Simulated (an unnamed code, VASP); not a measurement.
Two plane-wave programs on GaN

INCAR

```
SYSTEM = GaN
  ALGO = Normal
  EDIFF = 1E-6
  EDIFFG = -0.005
  ENCUT = 600
  GGA = PE
  IBRION = 2
  ISIF = 3
  ISMEAR = 0
  LASPH = .TRUE.
  LCHARG = .FALSE.
  LREAL = .FALSE.
  LWAVE = .FALSE.
  NELM = 60
  NSW = 100
  PREC = Accurate
  SIGMA = 0.02
```

The input KPOINTS:

```
k-points
0
G
  12 12 6
  0 0 0
```

The input POSCAR:

```
GaN
1.0
    3.1800000000      0.0000000000      0.0000000000
   -1.5900000000      2.7539607840      0.0000000000
    0.0000000000      0.0000000000      5.1660000000
Ga N
2 2
Direct
    0.3333333333      0.6666666667      0.0000000000
    0.6666666667      0.3333333333      0.5000000000
    0.3333333333      0.6666666667      0.3750000000
    0.6666666667      0.3333333333      0.8750000000
```

Input for the unnamed code:

```yaml
crystal:
  lattice:
    - [3.18, 0.0, 0.0]
    - [-1.59, 2.753960784, 0.0]
    - [0.0, 0.0, 5.166]
  atoms:
    - { symbol: Ga, position: [0.3333333333, 0.6666666667, 0.0] }
    - { symbol: Ga, position: [0.6666666667, 0.3333333333, 0.5] }
    - { symbol: "N", position: [0.3333333333, 0.6666666667, 0.375] }
    - { symbol: "N", position: [0.6666666667, 0.3333333333, 0.875] }
basis:
  ecutwfc: 420
kpoints:
  mp_grid: { grid: [12, 12, 6] }
hamiltonian:
  xc: pbe
scf:
  occupations: { method: gaussian, width: 0.02 }
output:
  forces: true
  stress: true
  eigenvalues: true
relax:
  adjacent_minimum: "off"
  f_tol: 0.005
  max_steps: 80
  cell: { stress_tol: 0.05 }
```

Alike in both runs: task relaxation of cell and atoms; functional PBE; k mesh 12 × 12 × 6; occupations gaussian, width 0.02 eV; no spin polarisation.

|  | VASP | unnamed code |
| --- | --- | --- |
| version | VASP 6.6.1 | unnamed code |
| potentials or method | VASP PAW PBE potentials, release 64 (Ga_d, N) | scalar-relativistic, plane waves, PAW |
| plane-wave cutoff (eV) | 600 | 420 |
| valence electrons in the cell | 36 | 36 |

The unnamed code gave:

| Item | Value |
| --- | --- |
| gap on the k mesh at the Fermi level, each at its own relaxed structure (eV) | 1.71 |
| relaxed volume (Å³/atom) | 11.76 |
| relaxed length of the cell vector where the two differ most in proportion (Å) | 5.243 |

Estimate VASP's values.

gap on the k mesh at the Fermi level, each at its own relaxed structure (eV): 1.71; relaxed volume (Å³/atom): 11.76; relaxed length of the cell vector where the two differ most in proportion (Å): 5.244.

Cost of the runs:

|  | unnamed code | VASP |
| --- | --- | --- |
| wall time | 22 s | not given |
| run on | 2 threads | 1 core |
| processor | Intel Xeon Platinum 8488C (Sapphire Rapids) | Intel Xeon 8259CL |
| launch command | `dft run input.yaml --threads 2 --pin off --max-ram 5120MiB --backend cpu --events-out ev --progress --plain --runs-dir out` | `mpirun -np 1 vasp_std > vasp.out` |

Each time is that of a single run on a shared host, so it is rough. The unnamed code's time covers its whole relaxation, of 8 steps. The unnamed code was a development build. These times show the scale of the cost.
